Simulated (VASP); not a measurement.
The system is ZrO2.

```
Zr O
1.0
     3.59610    0.00000    0.00000
     0.00000    3.59610    0.00000
     0.00000    0.00000    5.17700
Zr O
2 4
Direct
  0.50000 0.50000 0.50000
  0.00000 0.00000 0.00000
  0.50000 0.00000 0.79700
  0.50000 0.00000 0.29700
  0.00000 0.50000 0.70300
  0.00000 0.50000 0.20300
```

| Property | Result |
| --- | --- |
| Program | VASP 6.6.1 |
| Task | relaxation of cell and atoms |
| Functional | BLYP |
| Potentials or basis | VASP PAW PBE potentials, release 64 (Zr_sv, O) |
| Cutoff | 600 eV |
| k mesh | 7 × 7 × 5 |
| Occupations | fermi-dirac, width 0.05 eV |
| Spin | no spin polarisation |

At the start: pressure 12.7 GPa; volume 11.16 Å³/atom.

Task: Where does the relaxation end?

Result: Over 14 steps the energy falls by 29.7 meV/atom and the volume is 11.99 Å³/atom (+7.5 %); space group P4_2/nmc (No. 137, to 0.1 Å) before and after.

The path:
```
step  energy change (eV)  largest force (eV/Å)  pressure (GPa)  volume (Å³)
   1              0.0000                0.0288           12.72        66.95
   2              0.1055                0.4894          -13.60        75.90
   3             -0.1367                0.2136           -0.21        70.62
   4             -0.1368                0.2091            0.02        70.54
   5             -0.1454                0.2012            0.05        70.67
   6             -0.1617                0.1665            0.27        71.05
   7             -0.1512                0.0408            1.43        71.79
   8             -0.1650                0.1342            0.56        71.28
   9             -0.1705                0.1056            0.27        71.50
  10             -0.1773                0.0301           -0.44        72.06
  11             -0.1775                0.0179           -0.54        72.15
  12             -0.1779                0.0057            0.04        71.95
  13             -0.1779                0.0073            0.08        71.94
  14             -0.1780                0.0082            0.03        71.95
```

Final structure:
```
CELL_PARAMETERS angstrom
3.65755 0.00000 0.00000
0.00000 3.65755 0.00000
0.00000 0.00000 5.37850
ATOMIC_POSITIONS crystal
Zr 0.50000 0.50000 0.50000
Zr 0.00000 0.00000 0.00000
O 0.50000 0.00000 0.81275
O 0.50000 0.00000 0.31275
O 0.00000 0.50000 0.68725
O 0.00000 0.50000 0.18725
```

Caveat: the PAW data sets were made with another functional, which shifts forces and pressure a little.

Cost: the BLYP cell relaxation behind this (6 atoms in its input) took 21 min (wall time) on one MPI rank of virtual AMD Turin. Command: `mpirun -np 1 vasp_std > vasp.out`. The host was shared with other jobs, which can slow a run.
